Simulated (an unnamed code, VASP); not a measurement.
# BaTiO3: VASP beside the unnamed code

```
Ba Ti O
1.0
     2.86307    1.65299    2.35630
    -2.86307    1.65299    2.35630
     0.00000   -3.30599    2.35630
Ba Ti O
1 1 3
Direct
  0.00495 0.00495 0.00495
  0.51919 0.51919 0.51919
  0.48839 0.48839 0.97777
  0.48839 0.97777 0.48839
  0.97777 0.48839 0.48839
```

Alike in both runs: task single point; functional PBE; k mesh 6 × 6 × 6; occupations gaussian, width 0.02 eV; no spin polarisation.

|  | VASP | unnamed code |
| --- | --- | --- |
| version | VASP 6.6.1 | unnamed code |
| potentials or method | VASP PAW PBE potentials, release 64 (Ba_sv, Ti_sv, O_h) | scalar-relativistic, plane waves, PAW |
| plane-wave cutoff (eV) | 1340 | 420 |
| valence electrons in the cell | 40 | 40 |

The unnamed code gave:

* gap on the k mesh at the Fermi level (eV): 2.63
* least direct gap on the mesh (eV): 3.13
* pressure (GPa): 0.0
* rms of the force components (eV/Å): 0.001

Problem. Estimate VASP's values.

Solution. gap on the k mesh at the Fermi level (eV): 2.59; least direct gap on the mesh (eV): 3.12; pressure (GPa): 1.3; rms of the force components (eV/Å): 0.023.

Atom by atom the forces differ by 0.024 eV/Å (rms over components).

Neither program's run includes spin-orbit coupling.

How long it took:

|  | VASP | unnamed code |
| --- | --- | --- |
| wall time | not given | 13 s |
| run on | 1 core | 2 threads |
| processor | Intel Xeon Platinum 8488C (Sapphire Rapids) | Arm Neoverse V1 |
| launch command | `mpirun -np 1 vasp_std > vasp.out` | `dft run input.yaml --threads 2 --pin off --max-ram 5120MiB --backend cpu --events-out ev --progress --plain --runs-dir out` |

Each time is that of a single run on a host shared with other jobs, which can slow it. A run may also have computed things that aren't shown. The unnamed code was a development build. These times show the scale of the cost.
